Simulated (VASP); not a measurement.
Wanted: the native input for a VASP 6.6.1 run.

| Item | Value |
| --- | --- |
| Task | single point |
| Functional | PBE |
| Potentials or basis | VASP PAW PBE potentials, release 64 (Sr_sv, Tl_d) |
| Cutoff | 520 eV |
| k mesh | 12 × 12 × 1 |
| Occupations | gaussian, width 0.1 eV |
| Spin | no spin polarisation |
| Dipole correction | yes |
| Further INCAR settings | ALGO = Normal; EDIFF = 1e-06; NBANDS = 18 |

The structure of SrTl lies in POSCAR:

```
SrTl
1.0
    4.8018361436      0.0000000000      0.0000000000
    0.0000000000      4.8018361436      0.0000000000
    0.0000000000      0.0000000000     23.8000000000
Sr Tl
1 1
Direct
    0.0000000000      0.0000000000      0.2941176471
    0.5000000000      0.5000000000      0.2941176471
```

The cell was built from a structure type or drawn by symmetry, and may not be a known phase.

One way to write it, as run:

INCAR

```
  ALGO = Normal
  DIPOL = 0.5 0.5 0.294
  EDIFF = 1E-6
  ENCUT = 520
  GGA = PE
  IDIPOL = 3
  ISIF = 2
  ISMEAR = 0
  LASPH = T
  LCHARG = T
  LDIPOL = T
  LELF = T
  LREAL = F
  LVACPOTAV = T
  LVHAR = T
  LWAVE = F
  NBANDS = 18
  NELM = 100
  PREC = Accurate
  SIGMA = 0.1
```

KPOINTS

```
k-points
0
Gamma
  12 12 1
```

Potentials or basis: VASP PAW PBE potentials, release 64 (Sr_sv, Tl_d).

Command:

```bash
$ cat potpaw_PBE.64/Sr_sv/POTCAR potpaw_PBE.64/Tl_d/POTCAR > POTCAR
$ mpirun -np 1 vasp_std > vasp.out
```

It gave:

```yaml
Band_gap_on_the_k_mesh: zero (an odd number of electrons rules out a gap without spin polarisation)
```

Caveat: spin-orbit coupling is left out, which moves the levels of the heavy elements.

It took 3.6 min on 1 thread of Intel(R) Xeon(R) 6975P-C (Granite Rapids), with other jobs on the host, peak memory 0.71 GiB.
